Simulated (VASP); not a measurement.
TiAl, 2 atoms in the cell. The structure is trigonal, space group P3m1 (No. 156). The conventional cell has a = 2.881 Å, b = 2.881 Å, c = 4.649 Å, α = 90.00°, β = 90.00°, γ = 120.00°. Ti (site symmetry 3m) has 6 Al at 2.63 to 3.10 Å and 6 Ti at 2.88 Å within 3.5 Å. Within 3.5 Å of Al (site symmetry 3m) lie 6 Ti at 2.63 to 3.10 Å and 6 Al at 2.88 Å. 

```yaml
Program: VASP 6.6.1
Task: single point
Functional: PBE
Potentials_or_basis: VASP PAW PBE potentials, release 64 (Ti_sv, Al)
Cutoff: 520 eV
k_mesh: 18 × 18 × 10
Occupations: gaussian, width 0.15 eV
Spin: no spin polarisation
Dipole_correction: no
Further_INCAR_settings: ALGO = Fast; EDIFF = 1e-06; NBANDS = 14
```

Potentials or basis: VASP PAW PBE potentials, release 64 (Ti_sv, Al).

Launch:

```bash
$ cat potpaw_PBE.64/Ti_sv/POTCAR potpaw_PBE.64/Al/POTCAR > POTCAR
$ mpirun -np 1 vasp_std > vasp.out
```

Hardware: 1 thread of Intel(R) Xeon(R) Platinum 8488C (Sapphire Rapids) (shared host).

**Question.** How long does it take, and how much memory?

**Answer.** Run time: 2.8 min on 1 thread of Intel(R) Xeon(R) Platinum 8488C (Sapphire Rapids), with other jobs on the host, peak memory 0.28 GiB. Counts: scf iterations 28, k points 330.
